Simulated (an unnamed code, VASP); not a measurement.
# Two plane-wave programs on Pb

```
CELL_PARAMETERS angstrom
0.00000 3.61034 3.61034
3.61034 0.00000 3.61034
3.61034 3.61034 0.00000
ATOMIC_POSITIONS crystal
Pb 0.12500 0.12500 0.12500
Pb 0.87500 0.87500 0.87500
```

Alike in both runs: task single point; functional r2SCAN; k mesh 9 × 9 × 9; occupations fermi-dirac, width 0.1 eV; no spin polarisation.

|  | VASP | unnamed code |
| --- | --- | --- |
| version | VASP 6.6.1 | unnamed code |
| potentials or method | VASP PAW PBE potentials, release 64 (Pb_d) | plane waves (500 eV) with PAW, scalar-relativistic |
| plane-wave cutoff (eV) | 520 | 500 |
| valence electrons in the cell | 28 | 28 |

|  | VASP | unnamed code | unnamed code less VASP |
| --- | --- | --- | --- |
| pressure (GPa) | -2.6 | -2.6 | +0.02 |

VASP's potentials were made for PBE, not for r2SCAN.

Spin-orbit coupling is off throughout.

How long it took:

|  | VASP | unnamed code |
| --- | --- | --- |
| wall time | not given | 16 s |
| run on | 1 core | 1 thread |
| processor | AMD EPYC 9R45 (Zen 5) | Intel Xeon Platinum 8259CL (Skylake/Cascade Lake) |
| launch command | `mpirun -np 1 vasp_std > vasp.out` | `dft run input.yaml --threads 1 --pin off --max-ram 3584MiB --backend cpu --events-out ev --progress --plain --runs-dir out` |

Each run was timed once on a shared host, so it is rough. A run may also have computed things that aren't shown. The unnamed code was a development build.
